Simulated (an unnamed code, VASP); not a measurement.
**One calculation of InH3, two programs**

INCAR

```
  PREC = Accurate
  ENCUT = 1230
  EDIFF = 1E-7
  ISMEAR = 0
  SIGMA = 0.1
  LREAL = F
  LASPH = T
  NELM = 120
  ALGO = Normal
  ISIF = 3
  LWAVE = F
  LCHARG = F
  GGA = PE
  IBRION = 2
  NSW = 90
  EDIFFG = -0.04
  GGA_COMPAT = F
  NELMIN = 4
```

Contents of KPOINTS:

```
Automatic mesh
0
Gamma
  6 6 4
```

POSCAR

```
InH3
1.0
    3.5143807100      0.0000000000      0.0000000000
   -1.7571903600      3.0435429800      0.0000000000
    0.0000000000      0.0000000000      5.4296460200
In H
1 3
Direct
    0.0000000000      0.0000000000      0.0000000000
    0.5000000000      0.0000000000      0.5000000000
    0.0000000000      0.5000000000      0.5000000000
    0.5000000000      0.5000000000      0.5000000000
```

Input for the unnamed code:

```yaml
crystal:
  lattice:
    - [3.51438071, 0.0, 0.0]
    - [-1.75719036, 3.04354298, 0.0]
    - [0.0, 0.0, 5.42964602]
  atoms:
    - { symbol: In, position: [0.0, 0.0, 0.0] }
    - { symbol: H, position: [0.5, 0.0, 0.5] }
    - { symbol: H, position: [0.0, 0.5, 0.5] }
    - { symbol: H, position: [0.5, 0.5, 0.5] }
basis:
  ecutwfc: 420
kpoints:
  mp_grid: { grid: [6, 6, 4] }
hamiltonian:
  xc: pbe
scf:
  occupations: { method: gaussian, width: 0.1 }
  lower_state_search: "off"
output:
  forces: true
  stress: true
  eigenvalues: true
relax:
  adjacent_minimum: "off"
  f_tol: 0.04
  max_steps: 70
  cell: { stress_tol: 0.4 }
```

Alike in both runs: task relaxation of cell and atoms; functional PBE; k mesh 6 × 6 × 4; occupations gaussian, width 0.1 eV; no spin polarisation.

```csv
,VASP,unnamed code
version,VASP 6.6.1,unnamed code
potentials or method,"VASP PAW PBE potentials, release 64 (In_d, H_h), cutoff 1230 eV","scalar-relativistic, plane waves, PAW"
valence electrons in the cell,16,16
```

```tsv
	VASP	unnamed code	unnamed code less VASP
gap on the k mesh at the Fermi level, each at its own relaxed structure (eV)	none	none	-
relaxed volume (Å³/atom)	9.64	9.77	+0.135
relaxed length of the cell vector where the two differ most in proportion (Å)	5.253	5.314	+0.0612
```

A gap of «none» marks a metal or a gap that the smearing closes.

Noted on VASP's run: the volume moved by over 15 %.

Time and hardware:

|  | unnamed code | VASP |
| --- | --- | --- |
| wall time | 19 s | not given |
| run on | 1 thread | 1 core |
| processor | Arm Neoverse N1 | Intel Xeon Platinum 8124M (Skylake/Cascade Lake) |
| launch command | `dft run input.yaml --threads 1 --pin off --max-ram 2048MiB --backend cpu --events-out ev --progress --plain --runs-dir out` | `mpirun -np 1 vasp_std > vasp.out` |

Each time is that of a single run on a shared host, so it is rough. The unnamed code's time covers its whole relaxation, of 9 steps. The unnamed code was a development build. These times show the scale of the cost.
